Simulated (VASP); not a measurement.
# TePt (Pm-3m) in VASP: a series of runs

Runs on TePt. Level: PBE. Tasks: single point.

Everything below comes from runs of VASP 6.6.1. Logs are shortened: lines on timing, memory, paths and dates and some standing lists are left out, and cuts for length are marked.

**1. The cell of the first run**

The structure is cubic, space group Pm-3m (No. 221). The conventional cell has a = 3.511 Å, b = 3.511 Å, c = 3.511 Å, α = 90.00°, β = 90.00°, γ = 90.00°. Within 4.0 Å of Pt (site symmetry m-3m) lie 8 Te at 3.04 Å and 6 Pt at 3.51 Å. Within 4.0 Å of Te (site symmetry m-3m) lie 8 Pt at 3.04 Å and 6 Te at 3.51 Å.

**2. Single point, PBE**

Input file INCAR:

```
  PREC = Accurate
  ENCUT = 500
  EDIFF = 1E-6
  ISMEAR = -1
  SIGMA = 0.05
  LREAL = False
  LASPH = True
  NELM = 120
  ALGO = Normal
  ISIF = 2
  LWAVE = False
  LCHARG = False
  GGA = PE
  NBANDS = 15
  GGA_COMPAT = False
```

Input file KPOINTS:

```
Automatic mesh
0
Gamma
  8 8 8
```

Input file POSCAR:

```
TePt
1.0
    3.5110872174      0.0000000000      0.0000000000
    0.0000000000      3.5110872174      0.0000000000
    0.0000000000      0.0000000000      3.5110872174
Pt Te
1 1
Direct
    0.0000000000      0.0000000000      0.0000000000
    0.5000000000      0.5000000000      0.5000000000
```

Potentials or basis: VASP PAW PBE potentials, release 64 (Pt, Te).

Command:

```sh
$ cat potpaw_PBE.64/Pt/POTCAR potpaw_PBE.64/Te/POTCAR > POTCAR
$ mpirun -np 1 vasp_std > vasp.out
```

OUTCAR:

```text
PREC = Accurate
   ENCUT = 500
   EDIFF = 1E-6
   ISMEAR = -1
   LREAL = False
   LASPH = True
   NELM = 120
   ISIF = 2
   GGA = PE

 ion  position               nearest neighbor table
   1  0.000  0.000  0.000-   2 3.04   2 3.04   2 3.04   2 3.04   2 3.04   2 3.04   2 3.04   2 3.04

   2  0.500  0.500  0.500-   1 3.04   1 3.04   1 3.04   1 3.04   1 3.04   1 3.04   1 3.04   1 3.04

  LATTYP: Found a simple cubic cell.
 ALAT       =     3.5110872174

  Lattice vectors:

 A1 = (   3.5110872174,   0.0000000000,   0.0000000000)
 A2 = (   0.0000000000,   3.5110872174,   0.0000000000)
 A3 = (   0.0000000000,   0.0000000000,   3.5110872174)

Analysis of symmetry for initial positions (statically):
=====================================================================
 Subroutine PRICEL returns:
 Original cell was already a primitive cell.

 Routine SETGRP: Setting up the symmetry group for a
 simple cubic supercell.

 Subroutine GETGRP returns: Found 48 space group operations
 (whereof 48 operations were pure point group operations)
 out of a pool of 48 trial point group operations.

The static configuration has the point symmetry O_h .

Analysis of symmetry for dynamics (positions and initial velocities):
=====================================================================
 Subroutine PRICEL returns:
 Original cell was already a primitive cell.

 Routine SETGRP: Setting up the symmetry group for a
 simple cubic supercell.

 Subroutine GETGRP returns: Found 48 space group operations
 (whereof 48 operations were pure point group operations)
 out of a pool of 48 trial point group operations.

The dynamic configuration has the point symmetry O_h .

 Subroutine INISYM returns: Found 48 space group operations
 (whereof 48 operations are pure point group operations),
 and found     1 'primitive' translations

----------------------------------------------------------------------------------------

                                     Primitive cell

  volume of cell :      43.2837

  direct lattice vectors                    reciprocal lattice vectors
     3.511087217  0.000000000  0.000000000     0.284812065  0.000000000  0.000000000
     0.000000000  3.511087217  0.000000000     0.000000000  0.284812065  0.000000000
     0.000000000  0.000000000  3.511087217     0.000000000  0.000000000  0.284812065

  length of vectors
     3.511087217  3.511087217  3.511087217     0.284812065  0.284812065  0.284812065

  position of ions in fractional coordinates (direct lattice)
     0.000000000  0.000000000  0.000000000
     0.500000000  0.500000000  0.500000000

  ion indices of the primitive-cell ions
   primitive index   ion index
                 1           1
                 2           2

----------------------------------------------------------------------------------------

 KPOINTS: Automatic mesh

Automatic generation of k-mesh.
 Grid dimensions read from file:
 generate k-points for:    8    8    8

 Generating k-lattice:

  Cartesian coordinates                     Fractional coordinates (reciprocal lattice)
     0.035601508  0.000000000  0.000000000     0.125000000  0.000000000  0.000000000
     0.000000000  0.035601508  0.000000000     0.000000000  0.125000000  0.000000000
     0.000000000  0.000000000  0.035601508     0.000000000  0.000000000  0.125000000

  Length of vectors
     0.035601508  0.035601508  0.035601508

  Shift w.r.t. Gamma in fractional coordinates (k-lattice)
     0.000000000  0.000000000  0.000000000

 Subroutine IBZKPT returns following result:
 ===========================================

 Found     35 irreducible k-points:

 Following reciprocal coordinates:
            Coordinates               Weight
  0.000000  0.000000  0.000000      1.000000
  0.125000  0.000000  0.000000      6.000000
  0.250000  0.000000  0.000000      6.000000
  0.375000  0.000000  0.000000      6.000000
  0.500000  0.000000  0.000000      3.000000
  0.125000  0.125000  0.000000     12.000000
[... 16 lines left out ...]
  0.375000  0.375000  0.125000     24.000000
  0.500000  0.375000  0.125000     24.000000
 [... further k-points ...]
   k-points           NKPTS =     35   k-points in BZ     NKDIM =     35   number of bands    NBANDS=     15
   number of dos      NEDOS =    301   number of ions     NIONS =      2
   total plane-waves  NPLWV =  21952
   dimension x,y,z NGX =    28 NGY =   28 NGZ =   28
   dimension x,y,z NGXF=    56 NGYF=   56 NGZF=   56
   ions per type =               1   1
   NGX,Y,Z   is equivalent  to a cutoff of  13.26, 13.26, 13.26 a.u.
   NGXF,Y,Z  is equivalent  to a cutoff of  26.52, 26.52, 26.52 a.u.
 SYSTEM =  unknown system
   PREC   = accura    normal or accurate (medium, high low for compatibility)
   ISTART =      0    job   : 0-new  1-cont  2-samecut
   ICHARG =      2    charge: 1-file 2-atom 10-const
   ISPIN  =      1    spin polarized calculation?
   LNONCOLLINEAR =      F non collinear calculations
   LSORBIT =      F    spin-orbit coupling
   LASPH  =      T    aspherical Exc in radial PAW
   ENCUT  =  500.0 eV  36.75 Ry    6.06 a.u.   6.40  6.40  6.40*2*pi/ulx,y,z
   NELM   =    120;   NELMIN=  2; NELMDL= -5     # of ELM steps
   EDIFF  = 0.1E-05   stopping-criterion for ELM
   LREAL  =      F    real-space projection
   EDIFFG = 0.1E-04   stopping-criterion for IOM
   NSW    =      0    number of steps for IOM
   IBRION =     -1    ionic relax: 0-MD 1-quasi-New 2-CG
   NFREE  =      0    steps in history (QN), initial steepest desc. (CG)
   ISIF   =      2    stress and relaxation
   ISYM   =      2    0-nonsym 1-usesym 2-fastsym
   POTIM  = 0.5000    time-step for ionic-motion
   TEBEG  =    0.0;   TEEND  =   0.0 temperature during run
   PSTRESS=    0.0 pullay stress
   NELECT =      16.0000    total number of electrons
   NUPDOWN=      -1.0000    fix difference up-down
   EMIN   =  10.00;   EMAX   =-10.00  energy-range for DOS
   EFERMI =   0.00;   METHOD = LEGACY
   ISMEAR =    -1;   SIGMA  =   0.05  broadening in eV -4-tet -1-fermi 0-gaus
   EFERMI_NEDOS =   21; number of points for ismear=-14 and -15
   IALGO  =     38    algorithm
   IMIX   =      4    mixing-type and parameters
     AMIX     =   0.40;   BMIX     =  1.00
     AMIX_MAG =   1.60;   BMIX_MAG =  1.00
  volume/ion in A,a.u.               =      21.64       146.05
  Fermi-wavevector in a.u.,A,eV,Ry     =   1.174915  2.220268 18.781834  1.380426
  Thomas-Fermi vector in A             =   2.311305
   LORBIT       =      0    0 simple, 1 ext, 2 COOP (PROOUT), +10 PAW based schemes
   GGA     = PE    functional components
   LHFCALC =     F    Hartree Fock is set to
   AEXX    =    0.0000 exact exchange contribution
   IVDW    =     0    specifies the selected vdW correction
   LEPSILON=     F    determine dielectric tensor
   LRPA    =     F    only Hartree local field effects (RPA)
 non-spin polarized calculation
  energy-cutoff  :      500.00
  volume of cell :       43.28
 maximum number of plane-waves:      1110
 NGX is ok and might be reduce to    28
   NGX = 13   NGY = 13   NGZ = 13

 number of electron      16.0000005 magnetization

 Free energy of the ion-electron system (eV)
  ---------------------------------------------------
  ext. energy  EPLUGINS =         0.00000000
  ---------------------------------------------------
  free energy    TOTEN  =        -8.85748583 eV

  energy without entropy =       -8.84967400  energy(sigma->0) =       -8.85357991

 E-fermi :   9.5276     XC(G=0): -11.3789

 val. band max:        9.5206396104   @ k =   0.5000   0.3750   0.0000
 cond. band min:       9.5898145775   @ k =   0.3750   0.3750   0.3750
 fundamental gap:      0.0691749671
 Fermi energy:         9.5276447617

 k-point     1 :       0.0000    0.0000    0.0000
  band No.  band energies     occupation
      1      -4.5050      2.00000
      2       5.6204      2.00000
      3       5.6204      2.00000
      4       7.2008      2.00000
      5       7.2008      2.00000
      6       7.2008      2.00000
      7       8.2439      2.00000
      8       8.2439      2.00000
      9       8.2439      2.00000
     10       9.6137      0.30322
     11      16.1961      0.00000
     12      16.1961      0.00000
     13      22.3637      0.00000
     14      22.3637      0.00000
     15      22.3637      0.00000

 k-point     2 :       0.1250    0.0000    0.0000
  band No.  band energies     occupation
      1      -4.3443      2.00000
      2       5.2840      2.00000
      3       5.6630      2.00000
      4       6.7419      2.00000
      5       6.7419      2.00000
      6       7.1896      2.00000
      7       7.2090      2.00000
      8       8.8780      2.00000
      9       8.8780      2.00000
     10      10.8837      0.00000
     11      15.9895      0.00000
     12      16.8663      0.00000
     13      20.7903      0.00000
     14      20.7903      0.00000
     15      21.1186      0.00000

 k-point     3 :       0.2500    0.0000    0.0000
  band No.  band energies     occupation
      1      -3.8956      2.00000
      2       3.7945      2.00000
      3       5.7695      2.00000
      4       6.1691      2.00000
      5       6.1691      2.00000
      6       7.1597      2.00000
      7       7.2291      2.00000
      8       9.9613      0.00034
      9       9.9613      0.00034
     10      12.0762      0.00000
     11      15.5072      0.00000
     12      17.8425      0.00000
     13      18.6529      0.00000
     14      18.6529      0.00000
     15      19.8604      0.00000
[... 343 lines left out ...]
 k-point    23 :       0.3750    0.3750    0.1250
  band No.  band energies     occupation
      1      -2.3884      2.00000
      2       3.5566      2.00000
      3       4.2055      2.00000
      4       5.9627      2.00000
      5       6.5709      2.00000
      6       6.8889      2.00000
      7       7.3439      2.00000
      8       8.0662      2.00000
      9      10.0220      0.00010
     10      10.6795      0.00000
     11      15.6198      0.00000
     12      16.7957      0.00000
     13      18.1235      0.00000
     14      20.3524      0.00000
     15      22.5367      0.00000

 k-point    24 :       0.5000    0.3750    0.1250
  band No.  band energies     occupation
      1      -2.2071      2.00000
      2       3.4516      2.00000
      3       4.2515      2.00000
      4       5.9980      2.00000
      5       6.7430      2.00000
      6       6.8772      2.00000
      7       7.1439      2.00000
      8       7.9887      2.00000
      9       9.6655      0.11930
     10      10.4783      0.00000
     11      15.9240      0.00000
     12      16.2175      0.00000
     13      19.1891      0.00000
     14      19.1961      0.00000
     15      22.6992      0.00000

 [... further k-points ...]

------------------------ aborting loop because EDIFF is reached ----------------------------------------

  FORCE on cell =-STRESS in cart. coord.  units (eV):
  Direction    XX          YY          ZZ          XY          YZ          ZX
  --------------------------------------------------------------------------------------
  -------------------------------------------------------------------------------------
  Total       -1.8073956     -1.8073956     -1.8073956      0.0000000      0.0000000      0.0000000
  in kB      -66.9019784    -66.9019784    -66.9019784      0.0000000      0.0000000      0.0000000
  external PRESSURE =     -66.9019784 kB  Pullay stress =       0.0000000 kB

 VOLUME and BASIS-vectors are now :
 -----------------------------------------------------------------------------
  energy-cutoff  :      500.00
  volume of cell :       43.28
      direct lattice vectors                 reciprocal lattice vectors
     3.511087217  0.000000000  0.000000000     0.284812065  0.000000000  0.000000000
     0.000000000  3.511087217  0.000000000     0.000000000  0.284812065  0.000000000
     0.000000000  0.000000000  3.511087217     0.000000000  0.000000000  0.284812065

 POSITION                                       TOTAL-FORCE (eV/Angst)
 -----------------------------------------------------------------------------------
      0.00000      0.00000      0.00000         0.000000      0.000000      0.000000
      1.75554      1.75554      1.75554         0.000000      0.000000      0.000000
 -----------------------------------------------------------------------------------
    total drift:                               -0.000000      0.000000     -0.000000

  FREE ENERGIE OF THE ION-ELECTRON SYSTEM (eV)
  ---------------------------------------------------
  free  energy   TOTEN  =        -8.8574858307 eV

  energy  without entropy=       -8.8496739967  energy(sigma->0) =       -8.85357991
```

Wall time 18 s (1 thread of Intel Xeon 8481C, shared host); peak memory 0.17 GiB.

What came out:

```
Free energy            : -8.8575 eV
Pressure               : -6.7 GPa
Band gap on the k mesh : zero (bands 8 and 9 overlap by 3.40 eV)
```

Levels at points of the mesh, in eV from the Fermi level:
```csv
k point,band 4,band 5,band 6,band 7,band 8,band 9,band 10,band 11,band 12,band 13
"(0.00, 0.00, 0.00)",-2.33,-2.33,-2.33,-1.28,-1.28,-1.28,0.09,6.67,6.67,12.84
"(0.50, 0.00, 0.00)",-3.86,-3.60,-2.27,-1.56,2.12,2.12,4.34,4.99,5.33,6.55
"(0.50, 0.50, 0.00)",-4.13,-2.91,-2.91,-1.97,-1.59,-0.40,0.66,7.94,7.94,8.70
"(0.50, 0.50, 0.50)",-6.18,-1.54,-1.54,0.96,0.96,0.96,1.26,1.26,1.26,1.52
```

Caveat: the cell stands under tension; spin-orbit coupling is left out, which moves the levels of the heavy elements.

**3. Single point, PBE**

This run uses another cell than the first one, of 23.45 Å³/atom.

Input file INCAR:

```
PREC = Accurate ; ENCUT = 500
EDIFF = 1E-6 ; ISMEAR = -1
SIGMA = 0.05 ; LREAL = False
LASPH = True ; NELM = 120
ALGO = Normal ; ISIF = 2
LWAVE = False ; LCHARG = False
GGA = PE ; NBANDS = 15
GGA_COMPAT = False
```

Input file KPOINTS:

```
regular mesh
0
Gamma
  8 8 8
```

Input file POSCAR:

```
TePt
1.0
    3.6060271022      0.0000000000      0.0000000000
    0.0000000000      3.6060271022      0.0000000000
    0.0000000000      0.0000000000      3.6060271022
Pt Te
1 1
Direct
    0.0000000000      0.0000000000      0.0000000000
    0.5000000000      0.5000000000      0.5000000000
```

Potentials or basis: VASP PAW PBE potentials, release 64 (Pt, Te).

Command:

```sh
$ cat potpaw_PBE.64/Pt/POTCAR potpaw_PBE.64/Te/POTCAR > POTCAR
$ mpirun -np 1 vasp_std > vasp.out
```

Wall time 23 s (1 thread of Intel Xeon 8481C, shared host); peak memory 0.17 GiB.

Results (log left out):

* Free energy: -8.6378 eV
* Pressure: -12.4 GPa
* Band gap on the k mesh: zero (bands 8 and 9 overlap by 2.96 eV)

Levels at points of the mesh, in eV from the Fermi level:
| k point | band 5 | band 6 | band 7 | band 8 | band 9 | band 10 | band 11 | band 12 |
| --- | --- | --- | --- | --- | --- | --- | --- | --- |
| (0.00, 0.00, 0.00) | -2.06 | -2.06 | -1.16 | -1.16 | -1.16 | -0.25 | 6.60 | 6.60 |
| (0.50, 0.00, 0.00) | -3.14 | -2.01 | -1.40 | 1.81 | 1.81 | 4.10 | 4.56 | 5.55 |
| (0.50, 0.50, 0.00) | -2.56 | -2.56 | -1.88 | -1.42 | -0.33 | 0.54 | 7.81 | 7.81 |
| (0.50, 0.50, 0.50) | -1.38 | -1.38 | 0.82 | 0.82 | 0.82 | 1.44 | 1.56 | 1.56 |

Caveat: the cell stands under tension; spin-orbit coupling is left out, which moves the levels of the heavy elements.

The gap in the log of VASP goes by the Fermi energy; the results here count the filled bands.